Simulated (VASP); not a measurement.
Crystal: Sr.

```
Sr
1.0
     3.59851    0.00000    0.00000
     0.00000    3.59851    0.00000
     0.00000    0.00000    3.59851
Sr
1
Direct
  0.00000 0.00000 0.00000
```

This cell differs from its parent crystal: Ba replaced by Sr, lengths x 0.944, strained.

Base run:

* Program: VASP 6.6.1
* Functional: PBEsol
* Potentials or basis: VASP PAW PBE potentials, release 64 (Sr_sv)
* Cutoff: 500 eV
* k mesh: 12 × 12 × 12
* Occupations: gaussian, width 0.1 eV
* Spin: no spin polarisation

Its results: band gap on the k mesh zero (bands 5 and 6 overlap by 0.54 eV); pressure 1.3 GPa.

Question: The run is repeated on the same cell with these changes: k mesh from 12 × 12 × 12 to 6 × 6 × 6. What comes out?

Answer: Band gap on the k mesh zero (bands 5 and 6 overlap by 0.54 eV); pressure 1.7 GPa.

Caveats: the PAW data sets were made with another functional, which shifts forces and pressure a little.

Of two timed runs behind this (PBEsol single point), the shorter needed 8 s of wall time and the longer 16 s, on one MPI rank of Intel Xeon (Emerald Rapids) or Intel Xeon 8481C. Launch command: `mpirun -np 1 vasp_std > vasp.out`. The hosts were shared, so the times are rough.
